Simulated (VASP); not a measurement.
# Sb3Se (P4/mmm) in VASP: single point with PBE

Aim: the single point of Sb3Se with PBE.

Everything below comes from runs of VASP 6.6.1. Logs are shortened: lines on timing, memory, paths and dates and some standing lists are left out, and cuts for length are marked.

**1. The cell of the first run**

The structure is tetragonal, space group P4/mmm (No. 123). Conventional cell: a = 3.710 Å, b = 3.710 Å, c = 7.437 Å, α = 90.00°, β = 90.00°, γ = 90.00°. Sb (site symmetry 4mm) has 4 Se at 3.19 Å and 10 Sb at 3.24 to 3.81 Å within 4.2 Å. Within 4.3 Å of Sb (site symmetry 4/mmm) lie 12 Sb at 3.24 to 3.71 Å and 2 Se at 3.72 Å. Within 4.2 Å of Se (site symmetry 4/mmm) lie 10 Sb at 3.19 to 3.72 Å and 4 Se at 3.71 Å.

**2. Single point, PBE**

INCAR reads:

```
SYSTEM = Sb3Se
PREC     = Accurate       ! precision mode
ENCUT    = 500            ! plane-wave cutoff, eV
EDIFF    = 1E-6           ! SCF threshold, eV
ISMEAR   = 0              ! smearing method
SIGMA    = 0.1            ! smearing width, eV
LREAL    = .FALSE.        ! projectors in reciprocal space
LASPH    = .TRUE.         ! aspherical terms in the spheres
NELM     = 120            ! most SCF steps
ALGO     = Normal         ! electronic algorithm
ISIF     = 2              ! what is computed and relaxed
LWAVE    = .FALSE.        ! write WAVECAR
LCHARG   = .FALSE.        ! write CHGCAR
GGA      = PE             ! functional
NBANDS   = 18             ! bands
GGA_COMPAT= .FALSE.
```

KPOINTS reads:

```
Automatic mesh
0
G
  12 12 6
  0 0 0
```

POSCAR reads:

```
Sb3Se
1.0
    3.7102555382      0.0000000000      0.0000000000
    0.0000000000      3.7102555382      0.0000000000
    0.0000000000      0.0000000000      7.4370830264
Sb Se
3 1
Direct
    0.5000000000      0.5000000000      0.7562941154
    0.0000000000      0.0000000000      0.5000000000
    0.5000000000      0.5000000000      0.2437058846
    0.0000000000      0.0000000000      0.0000000000
```

Potentials or basis: VASP PAW PBE potentials, release 64 (Sb, Se).

Started as:

```console
$ cat potpaw_PBE.64/Sb/POTCAR potpaw_PBE.64/Se/POTCAR > POTCAR
$ mpirun -np 1 vasp_std > vasp.out
```

OUTCAR:

```text
SYSTEM = Sb3Se
   PREC = Accurate
   ENCUT = 500
   EDIFF = 1E-6
   ISMEAR = 0
   LREAL = .FALSE.
   LASPH = .TRUE.
   NELM = 120
   ISIF = 2
   GGA = PE

 ion  position               nearest neighbor table
   1  0.500  0.500  0.756-   4 3.19   4 3.19   4 3.19   4 3.19   2 3.24   2 3.24   2 3.24   2 3.24
                             3 3.62
   2  0.000  0.000  0.500-   1 3.24   3 3.24   1 3.24   3 3.24   1 3.24   3 3.24   1 3.24   3 3.24

   3  0.500  0.500  0.244-   4 3.19   4 3.19   4 3.19   4 3.19   2 3.24   2 3.24   2 3.24   2 3.24
                             1 3.62
   4  0.000  0.000  0.000-   1 3.19   3 3.19   1 3.19   3 3.19   1 3.19   3 3.19   1 3.19   3 3.19

  LATTYP: Found a simple tetragonal cell.
 ALAT       =     3.7102555382
 C/A-ratio  =     2.0044665252

  Lattice vectors:

 A1 = (   3.7102555382,   0.0000000000,   0.0000000000)
 A2 = (   0.0000000000,   3.7102555382,   0.0000000000)
 A3 = (   0.0000000000,   0.0000000000,   7.4370830264)

Analysis of symmetry for initial positions (statically):
=====================================================================
 Subroutine PRICEL returns:
 Original cell was already a primitive cell.

 Routine SETGRP: Setting up the symmetry group for a
 simple tetragonal supercell.

 Subroutine GETGRP returns: Found 16 space group operations
 (whereof 16 operations were pure point group operations)
 out of a pool of 16 trial point group operations.

The static configuration has the point symmetry D_4h.

Analysis of symmetry for dynamics (positions and initial velocities):
=====================================================================
 Subroutine PRICEL returns:
 Original cell was already a primitive cell.

 Routine SETGRP: Setting up the symmetry group for a
 simple tetragonal supercell.

 Subroutine GETGRP returns: Found 16 space group operations
 (whereof 16 operations were pure point group operations)
 out of a pool of 16 trial point group operations.

The dynamic configuration has the point symmetry D_4h.

 Subroutine INISYM returns: Found 16 space group operations
 (whereof 16 operations are pure point group operations),
 and found     1 'primitive' translations

----------------------------------------------------------------------------------------

                                     Primitive cell

  volume of cell :     102.3789

  direct lattice vectors                    reciprocal lattice vectors
     3.710255538  0.000000000  0.000000000     0.269523215  0.000000000  0.000000000
     0.000000000  3.710255538  0.000000000     0.000000000  0.269523215  0.000000000
     0.000000000  0.000000000  7.437083026     0.000000000  0.000000000  0.134461320

  length of vectors
     3.710255538  3.710255538  7.437083026     0.269523215  0.269523215  0.134461320

  position of ions in fractional coordinates (direct lattice)
     0.500000000  0.500000000  0.756294115
     0.000000000  0.000000000  0.500000000
     0.500000000  0.500000000  0.243705885
     0.000000000  0.000000000  0.000000000

  ion indices of the primitive-cell ions
   primitive index   ion index
                 1           1
                 2           2
                 3           3
                 4           4

----------------------------------------------------------------------------------------

 KPOINTS: Automatic mesh

Automatic generation of k-mesh.
 Grid dimensions read from file:
 generate k-points for:   12   12    6

 Generating k-lattice:

  Cartesian coordinates                     Fractional coordinates (reciprocal lattice)
     0.022460268  0.000000000  0.000000000     0.083333333  0.000000000  0.000000000
     0.000000000  0.022460268  0.000000000     0.000000000  0.083333333  0.000000000
     0.000000000  0.000000000  0.022410220     0.000000000  0.000000000  0.166666667

  Length of vectors
     0.022460268  0.022460268  0.022410220

  Shift w.r.t. Gamma in fractional coordinates (k-lattice)
     0.000000000  0.000000000  0.000000000

 Subroutine IBZKPT returns following result:
 ===========================================

 Found    112 irreducible k-points:

 Following reciprocal coordinates:
            Coordinates               Weight
  0.000000  0.000000  0.000000      1.000000
  0.083333  0.000000  0.000000      4.000000
  0.166667  0.000000  0.000000      4.000000
  0.250000  0.000000  0.000000      4.000000
  0.333333  0.000000  0.000000      4.000000
  0.416667  0.000000  0.000000      4.000000
[... 16 lines left out ...]
  0.333333  0.333333  0.000000      4.000000
  0.416667  0.333333  0.000000      8.000000
 [... further k-points ...]
   k-points           NKPTS =    112   k-points in BZ     NKDIM =    112   number of bands    NBANDS=     18
   number of dos      NEDOS =    301   number of ions     NIONS =      4
   total plane-waves  NPLWV =  42336
   dimension x,y,z NGX =    28 NGY =   28 NGZ =   54
   dimension x,y,z NGXF=    56 NGYF=   56 NGZF=  108
   ions per type =               3   1
   NGX,Y,Z   is equivalent  to a cutoff of  12.55, 12.55, 12.07 a.u.
   NGXF,Y,Z  is equivalent  to a cutoff of  25.09, 25.09, 24.14 a.u.
 SYSTEM =  Sb3Se
   PREC   = accura    normal or accurate (medium, high low for compatibility)
   ISTART =      0    job   : 0-new  1-cont  2-samecut
   ICHARG =      2    charge: 1-file 2-atom 10-const
   ISPIN  =      1    spin polarized calculation?
   LNONCOLLINEAR =      F non collinear calculations
   LSORBIT =      F    spin-orbit coupling
   LASPH  =      T    aspherical Exc in radial PAW
   ENCUT  =  500.0 eV  36.75 Ry    6.06 a.u.   6.76  6.76 13.56*2*pi/ulx,y,z
   NELM   =    120;   NELMIN=  2; NELMDL= -5     # of ELM steps
   EDIFF  = 0.1E-05   stopping-criterion for ELM
   LREAL  =      F    real-space projection
   EDIFFG = 0.1E-04   stopping-criterion for IOM
   NSW    =      0    number of steps for IOM
   IBRION =     -1    ionic relax: 0-MD 1-quasi-New 2-CG
   NFREE  =      0    steps in history (QN), initial steepest desc. (CG)
   ISIF   =      2    stress and relaxation
   ISYM   =      2    0-nonsym 1-usesym 2-fastsym
   POTIM  = 0.5000    time-step for ionic-motion
   TEBEG  =    0.0;   TEEND  =   0.0 temperature during run
   PSTRESS=    0.0 pullay stress
   NELECT =      21.0000    total number of electrons
   NUPDOWN=      -1.0000    fix difference up-down
   EMIN   =  10.00;   EMAX   =-10.00  energy-range for DOS
   EFERMI =   0.00;   METHOD = LEGACY
   ISMEAR =     0;   SIGMA  =   0.10  broadening in eV -4-tet -1-fermi 0-gaus
   EFERMI_NEDOS =   21; number of points for ismear=-14 and -15
   IALGO  =     38    algorithm
   IMIX   =      4    mixing-type and parameters
     AMIX     =   0.40;   BMIX     =  1.00
     AMIX_MAG =   1.60;   BMIX_MAG =  1.00
  volume/ion in A,a.u.               =      25.59       172.72
  Fermi-wavevector in a.u.,A,eV,Ry     =   0.965483  1.824498 12.682764  0.932157
  Thomas-Fermi vector in A             =   2.095203
   LORBIT       =      0    0 simple, 1 ext, 2 COOP (PROOUT), +10 PAW based schemes
   GGA     = PE    functional components
   LHFCALC =     F    Hartree Fock is set to
   AEXX    =    0.0000 exact exchange contribution
   IVDW    =     0    specifies the selected vdW correction
   LEPSILON=     F    determine dielectric tensor
   LRPA    =     F    only Hartree local field effects (RPA)
 non-spin polarized calculation
 Gauss-broadening in eV      SIGMA  =   0.10
  energy-cutoff  :      500.00
  volume of cell :      102.38
 maximum number of plane-waves:      2636
 NGX is ok and might be reduce to    28

 number of electron      21.0000002 magnetization

 Free energy of the ion-electron system (eV)
  ---------------------------------------------------
  ext. energy  EPLUGINS =         0.00000000
  ---------------------------------------------------
  free energy    TOTEN  =       -15.18521556 eV

  energy without entropy =      -15.17511705  energy(sigma->0) =      -15.18016630

 E-fermi :   7.7353     XC(G=0): -10.2327

 val. band max:        7.7030329820   @ k =   0.4167   0.0833   0.1667
 cond. band min:       7.7357737000   @ k =   0.3333   0.0833   0.0000
 fundamental gap:      0.0327407181
 Fermi energy:         7.7352640046

 k-point     1 :       0.0000    0.0000    0.0000
  band No.  band energies     occupation
      1      -6.3275      2.00000
      2      -3.9022      2.00000
      3      -2.6635      2.00000
      4       1.0317      2.00000
      5       5.2487      2.00000
      6       5.2681      2.00000
[... 10 lines left out ...]
     17      12.6774      0.00000
     18      12.6774      0.00000

 k-point     2 :       0.0833    0.0000    0.0000
  band No.  band energies     occupation
      1      -6.2718      2.00000
      2      -3.8469      2.00000
      3      -2.5965      2.00000
      4       0.8667      2.00000
      5       5.2250      2.00000
      6       5.2858      2.00000
[... 10 lines left out ...]
     17      12.3450      0.00000
     18      12.4763      0.00000

 k-point     3 :       0.1667    0.0000    0.0000
  band No.  band energies     occupation
      1      -6.1096      2.00000
      2      -3.6859      2.00000
      3      -2.3990      2.00000
      4       0.4027      2.00000
      5       4.9210      2.00000
      6       5.1120      2.00000
[... 10 lines left out ...]
     17      11.9261      0.00000
     18      12.7649      0.00000

 k-point     4 :       0.2500    0.0000    0.0000
  band No.  band energies     occupation
      1      -5.8583      2.00000
      2      -3.4348      2.00000
      3      -2.0839      2.00000
      4      -0.2571      2.00000
      5       3.7906      2.00000
      6       4.1225      2.00000
[... 375 lines left out ...]
      4      -0.6563      2.00000
      5       2.6690      2.00000
      6       2.6739      2.00000
[... 10 lines left out ...]
     17      15.0699      0.00000
     18      15.4554      0.00000

 k-point    23 :       0.3333    0.3333    0.0000
  band No.  band energies     occupation
      1      -5.0002      2.00000
      2      -2.2984      2.00000
      3      -0.8245      2.00000
      4      -0.6070      2.00000
      5       2.5456      2.00000
      6       3.4068      2.00000
[... 10 lines left out ...]
     17      14.6873      0.00000
     18      15.2854      0.00000

 k-point    24 :       0.4167    0.3333    0.0000
  band No.  band energies     occupation
      1      -4.8336      2.00000
      2      -1.9140      2.00000
      3      -0.7845      2.00000
      4      -0.5102      2.00000
      5       2.5351      2.00000
      6       3.2581      2.00000
[... 10 lines left out ...]
     17      14.6064      0.00000
     18      15.3631      0.00000

 [... further k-points ...]

------------------------ aborting loop because EDIFF is reached ----------------------------------------

  FORCE on cell =-STRESS in cart. coord.  units (eV):
  Direction    XX          YY          ZZ          XY          YZ          ZX
  --------------------------------------------------------------------------------------
  -------------------------------------------------------------------------------------
  Total       -0.1002703     -0.1002703     -0.0880702      0.0000000      0.0000000      0.0000000
  in kB       -1.5691796     -1.5691796     -1.3782543      0.0000000      0.0000000      0.0000000
  external PRESSURE =      -1.5055378 kB  Pullay stress =       0.0000000 kB

 VOLUME and BASIS-vectors are now :
 -----------------------------------------------------------------------------
  energy-cutoff  :      500.00
  volume of cell :      102.38
      direct lattice vectors                 reciprocal lattice vectors
     3.710255538  0.000000000  0.000000000     0.269523215  0.000000000  0.000000000
     0.000000000  3.710255538  0.000000000     0.000000000  0.269523215  0.000000000
     0.000000000  0.000000000  7.437083026     0.000000000  0.000000000  0.134461320

 POSITION                                       TOTAL-FORCE (eV/Angst)
 -----------------------------------------------------------------------------------
      1.85513      1.85513      5.62462         0.000000     -0.000000      0.010045
      0.00000      0.00000      3.71854         0.000000      0.000000      0.000000
      1.85513      1.85513      1.81246         0.000000      0.000000     -0.010045
      0.00000      0.00000      0.00000         0.000000      0.000000      0.000000
 -----------------------------------------------------------------------------------
    total drift:                               -0.000000      0.000000     -0.000000

  FREE ENERGIE OF THE ION-ELECTRON SYSTEM (eV)
  ---------------------------------------------------
  free  energy   TOTEN  =       -15.1852155553 eV

  energy  without entropy=      -15.1751170474  energy(sigma->0) =      -15.18016630
```

It took 4.2 min on 1 thread of Intel Xeon (Emerald Rapids), shared host; peak memory 0.32 GiB.

Results:

```yaml
Free_energy: -15.1852 eV
Pressure: -0.2 GPa
Largest_force: 0.010 eV/Å
Band_gap_on_the_k_mesh: zero (an odd number of electrons rules out a gap without spin polarisation)
```

Forces in eV/Å, atoms in the order of the input:
```
Sb   0.000  0.000  0.010
Sb   0.000  0.000  0.000
Sb   0.000  0.000 -0.010
Se   0.000  0.000  0.000
```

Caveat: spin-orbit coupling is left out, which moves the levels of the heavy elements; an odd number of electrons without spin polarisation forces a metal; a magnetic or distorted state may lie lower.

The gap in the log of VASP goes by the Fermi energy; the results here count the filled bands.